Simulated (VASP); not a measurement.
# TbGa2O3 (P6/mmm) in VASP: single point with PBE

Aim: the single point of TbGa2O3 with PBE.

Everything below comes from runs of VASP 6.6.1. Logs are shortened: lines on timing, memory, paths and dates and some standing lists are left out, and cuts for length are marked.

### Step 1. The cell of the first run

It takes space group P6/mmm (No. 191, hexagonal). Conventional cell: a = 5.528 Å, b = 5.528 Å, c = 3.015 Å, α = 90.00°, β = 90.00°, γ = 120.00°. Within 4.0 Å of Tb (site symmetry 6/mmm) lie 2 Tb at 3.02 Å and 12 O at 3.15 Å and 6 Ga at 3.19 Å. Ga (site symmetry -6m2) has 6 O at 2.20 Å and 5 Ga at 3.02 to 3.19 Å and 3 Tb at 3.19 Å within 3.2 Å. Within 3.2 Å of O (site symmetry mmm) lie 4 Ga at 2.20 Å and 6 O at 2.76 to 3.02 Å and 4 Tb at 3.15 Å.

The cell was generated, and may not be a known phase.

### Step 2. Single point, PBE

INCAR reads:

```
SYSTEM = TbGa2O3
  PREC = Accurate
  ENCUT = 600
  EDIFF = 1E-6
  ISMEAR = 0
  SIGMA = 0.2
  LREAL = .False.
  LASPH = .True.
  NELM = 200
  ALGO = Normal
  ISIF = 2
  LWAVE = .False.
  LCHARG = .False.
  GGA = PE
  NBANDS = 40
  GGA_COMPAT = .False.
  LMAXMIX = 6
```

KPOINTS reads:

```
Automatic mesh
0
Gamma
  3 3 5
  0 0 0
```

POSCAR reads:

```
TbGa2O3
1.0
    5.5281412896     -0.0000000028      0.0000000000
   -2.7640706424      4.7875107939      0.0000000000
    0.0000000000      0.0000000000      3.0152516200
Tb Ga O
1 2 3
Direct
    0.0000000000      0.0000000000      0.5000000000
    0.6666666667      0.3333333333      0.5000000000
    0.3333333333      0.6666666667      0.5000000000
    0.0000000000      0.5000000000      0.0000000000
    0.5000000000      0.5000000000      0.0000000000
    0.5000000000      0.0000000000      0.0000000000
```

Potentials or basis: VASP PAW PBE potentials, release 64 (Tb, Ga_d, O).

Started as:

```bash
$ cat potpaw_PBE.64/Tb/POTCAR potpaw_PBE.64/Ga_d/POTCAR potpaw_PBE.64/O/POTCAR > POTCAR
$ mpirun -np 1 vasp_std > vasp.out
```

OUTCAR:

```text
SYSTEM = TbGa2O3
   PREC = Accurate
   ENCUT = 600
   EDIFF = 1E-6
   ISMEAR = 0
   LREAL = .False.
   LASPH = .True.
   NELM = 200
   ISIF = 2
   GGA = PE

 ion  position               nearest neighbor table
   1  0.000  0.000  0.500-   2 3.19   3 3.19   2 3.19   3 3.19   2 3.19   3 3.19
   2  0.667  0.333  0.500-   4 2.20   4 2.20   6 2.20   6 2.20   5 2.20   5 2.20   1 3.19   1 3.19
                             1 3.19
   3  0.333  0.667  0.500-   4 2.20   4 2.20   6 2.20   6 2.20   5 2.20   5 2.20   1 3.19   1 3.19
                             1 3.19
   4  0.000  0.500  0.000-   2 2.20   3 2.20   2 2.20   3 2.20
   5  0.500  0.500  0.000-   2 2.20   3 2.20   2 2.20   3 2.20
   6  0.500  0.000  0.000-   2 2.20   3 2.20   2 2.20   3 2.20

  LATTYP: Found a hexagonal cell.
 ALAT       =     5.5281412896
 C/A-ratio  =     0.5454367864

  Lattice vectors:

 A1 = (   5.5281412896,  -0.0000000028,   0.0000000000)
 A2 = (  -2.7640706424,   4.7875107939,   0.0000000000)
 A3 = (   0.0000000000,   0.0000000000,   3.0152516200)

Analysis of symmetry for initial positions (statically):
=====================================================================
 Subroutine PRICEL returns:
 Original cell was already a primitive cell.

 Routine SETGRP: Setting up the symmetry group for a
 hexagonal supercell.

 Subroutine GETGRP returns: Found 24 space group operations
 (whereof 24 operations were pure point group operations)
 out of a pool of 24 trial point group operations.

The static configuration has the point symmetry D_6h.

Analysis of symmetry for dynamics (positions and initial velocities):
=====================================================================
 Subroutine PRICEL returns:
 Original cell was already a primitive cell.

 Routine SETGRP: Setting up the symmetry group for a
 hexagonal supercell.

 Subroutine GETGRP returns: Found 24 space group operations
 (whereof 24 operations were pure point group operations)
 out of a pool of 24 trial point group operations.

The dynamic configuration has the point symmetry D_6h.

 Subroutine INISYM returns: Found 24 space group operations
 (whereof 24 operations are pure point group operations),
 and found     1 'primitive' translations

----------------------------------------------------------------------------------------

                                     Primitive cell

  volume of cell :      79.8018
[... 82 lines left out ...]
   LREAL  =      F    real-space projection
   EDIFFG = 0.1E-04   stopping-criterion for IOM
   NSW    =      0    number of steps for IOM
   IBRION =     -1    ionic relax: 0-MD 1-quasi-New 2-CG
   NFREE  =      0    steps in history (QN), initial steepest desc. (CG)
   ISIF   =      2    stress and relaxation
   ISYM   =      2    0-nonsym 1-usesym 2-fastsym
   POTIM  = 0.5000    time-step for ionic-motion
   TEBEG  =    0.0;   TEEND  =   0.0 temperature during run
   PSTRESS=    0.0 pullay stress
   NELECT =      63.0000    total number of electrons
   NUPDOWN=      -1.0000    fix difference up-down
   EMIN   =  10.00;   EMAX   =-10.00  energy-range for DOS
   EFERMI =   0.00;   METHOD = LEGACY
   ISMEAR =     0;   SIGMA  =   0.20  broadening in eV -4-tet -1-fermi 0-gaus
   EFERMI_NEDOS =   21; number of points for ismear=-14 and -15
   IALGO  =     38    algorithm
   IMIX   =      4    mixing-type and parameters
     AMIX     =   0.40;   BMIX     =  1.00
     AMIX_MAG =   1.60;   BMIX_MAG =  1.00
  volume/ion in A,a.u.               =      13.30        89.75
  Fermi-wavevector in a.u.,A,eV,Ry     =   1.513042  2.859234 31.147747  2.289295
  Thomas-Fermi vector in A             =   2.622885
   LORBIT       =      0    0 simple, 1 ext, 2 COOP (PROOUT), +10 PAW based schemes
   GGA     = PE    functional components
   LHFCALC =     F    Hartree Fock is set to
   AEXX    =    0.0000 exact exchange contribution
   IVDW    =     0    specifies the selected vdW correction
   LEPSILON=     F    determine dielectric tensor
   LRPA    =     F    only Hartree local field effects (RPA)
 non-spin polarized calculation
 Gauss-broadening in eV      SIGMA  =   0.20
  energy-cutoff  :      600.00
  volume of cell :       79.80
 maximum number of plane-waves:      2709
 NGX is ok and might be reduce to    48

 number of electron      62.9999996 magnetization

 Free energy of the ion-electron system (eV)
  ---------------------------------------------------
  ext. energy  EPLUGINS =         0.00000000
  ---------------------------------------------------
  free energy    TOTEN  =       -31.38099966 eV

  energy without entropy =      -30.70513935  energy(sigma->0) =      -31.04306951

 E-fermi :   6.0775     XC(G=0): -11.4815

 val. band max:        6.0605172123   @ k =   0.3333   0.0000   0.4000
 cond. band min:       6.0817986964   @ k =   0.3333   0.0000   0.2000
 fundamental gap:      0.0212814841
 Fermi energy:         6.0775266231

 k-point     1 :       0.0000    0.0000    0.0000
  band No.  band energies     occupation
      1     -38.0653      2.00000
      2     -15.4666      2.00000
      3     -15.4666      2.00000
      4     -14.3993      2.00000
      5     -14.3510      2.00000
      6     -13.1061      2.00000
[... 376 lines left out ...]
     39       9.2378      0.00000
     40       9.2378      0.00000

------------------------ aborting loop because EDIFF is reached ----------------------------------------

  FORCE on cell =-STRESS in cart. coord.  units (eV):
  Direction    XX          YY          ZZ          XY          YZ          ZX
  --------------------------------------------------------------------------------------
  -------------------------------------------------------------------------------------
  Total        1.5493090      1.5493090     -5.1764401     -0.0000000      0.0000000      0.0000000
  in kB       31.1054267     31.1054267   -103.9272207     -0.0000000      0.0000000      0.0000000
  external PRESSURE =     -13.9054558 kB  Pullay stress =       0.0000000 kB

 VOLUME and BASIS-vectors are now :
 -----------------------------------------------------------------------------
  energy-cutoff  :      600.00
  volume of cell :       79.80
      direct lattice vectors                 reciprocal lattice vectors
     5.528141290 -0.000000003  0.000000000     0.180892627  0.104438407  0.000000000
    -2.764070642  4.787510794  0.000000000     0.000000000  0.208876814  0.000000000
     0.000000000  0.000000000  3.015251620     0.000000000  0.000000000  0.331647281

 POSITION                                       TOTAL-FORCE (eV/Angst)
 -----------------------------------------------------------------------------------
      0.00000      0.00000      1.50763         0.000000      0.000000      0.000000
      2.76407      1.59584      1.50763        -0.000000      0.000000      0.000000
      0.00000      3.19167      1.50763         0.000000     -0.000000      0.000000
     -1.38204      2.39376      0.00000         0.000000      0.000000      0.000000
      1.38204      2.39376      0.00000         0.000000      0.000000      0.000000
      2.76407     -0.00000      0.00000         0.000000      0.000000      0.000000
 -----------------------------------------------------------------------------------
    total drift:                               -0.000000      0.000000      0.000000

  FREE ENERGIE OF THE ION-ELECTRON SYSTEM (eV)
  ---------------------------------------------------
  free  energy   TOTEN  =       -31.3809996632 eV

  energy  without entropy=      -30.7051393515  energy(sigma->0) =      -31.04306951
```

OSZICAR:

```text
N       E                     dE             d eps       ncg     rms          rms(c)
DAV:   1     0.618169968481E+03    0.61817E+03   -0.29030E+04  1032   0.719E+03
DAV:   2     0.100526581107E+03   -0.51764E+03   -0.47576E+03  1000   0.997E+02
DAV:   3    -0.227602657498E+02   -0.12329E+03   -0.11544E+03  1056   0.251E+02
DAV:   4    -0.333888632920E+02   -0.10629E+02   -0.10389E+02  1120   0.719E+01
[... 16 lines left out ...]
DAV:  21    -0.313810073785E+02   -0.98655E-05   -0.18261E-05   936   0.440E-02    0.671E-02
DAV:  22    -0.313810313877E+02   -0.24009E-04   -0.15098E-05   672   0.496E-02    0.100E-01
DAV:  23    -0.313810055248E+02    0.25863E-04   -0.12963E-05   736   0.414E-02    0.473E-02
DAV:  24    -0.313810005064E+02    0.50184E-05   -0.25851E-06   544   0.218E-02    0.233E-02
DAV:  25    -0.313809996632E+02    0.84323E-06   -0.11610E-06   504   0.155E-02
   1 F= -.31381000E+02 E0= -.31043070E+02  d E =-.675860E+00
```

Run time: 2.5 min. Hardware: 1 thread of Intel Xeon 8481C, shared host; peak memory 0.25 GiB.

Results:

```
Free energy            : -31.3810 eV
Pressure               : -1.4 GPa
Band gap on the k mesh : zero (an odd number of electrons rules out a gap without spin polarisation)
```

Caveat: the k points lie up to 0.44 Å⁻¹ apart, too coarse for converged energies and pressures of a metal; spin-orbit coupling is left out, which moves the levels of the heavy elements; an odd number of electrons without spin polarisation forces a metal; a magnetic or distorted state may lie lower; the run has no spin polarisation; semilocal functionals describe open f shells poorly, which spoils levels, moments and volumes.

The gap in the log of VASP goes by the Fermi energy; the results here count the filled bands.